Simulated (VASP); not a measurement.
A run of VASP 6.6.1:

INCAR

```
SYSTEM = GaP
PREC = Accurate
ENCUT = 400
EDIFF = 1E-6
ISMEAR = 0
SIGMA = 0.05
LREAL = .False.
LASPH = .True.
NELM = 120
ALGO = Normal
ISIF = 2
LWAVE = .False.
LCHARG = .False.
LDIPOL = .True.
IDIPOL = 3
DIPOL = 0.5 0.5 0.392
GGA = PE
IVDW = 12
NBANDS = 26
GGA_COMPAT = .False.
NELMDL = -8
```

Contents of KPOINTS:

```
regular mesh
0
Gamma
  9 9 1
  0 0 0
```

Contents of POSCAR:

```
GaP
1.0
    3.8812078748      0.0000000000      0.0000000000
   -1.9406039374      3.3612246170      0.0000000000
    0.0000000000      0.0000000000     18.2936109799
Ga P
2 2
Direct
    0.3333333333      0.6666666667      0.2676784532
    1.3333333333     -0.3333333333      0.5386367399
    0.6666666667      0.3333333333      0.2459875202
    1.0000000000      0.0000000000      0.5169458069
```

Potentials or basis: VASP PAW PBE potentials, release 64 (Ga_d, P).

Run with:

```bash
$ cat potpaw_PBE.64/Ga_d/POTCAR potpaw_PBE.64/P/POTCAR > POTCAR
$ mpirun -np 1 vasp_std > vasp.out
```

Hardware: 1 thread of Intel Xeon 8259CL, with other jobs on the host.

Problem. How long does it take, and how much memory?

Solution. It took 99 s on 1 thread of Intel Xeon 8259CL (shared host), peak memory 0.31 GiB. Counts: scf iterations 25, k points 12.
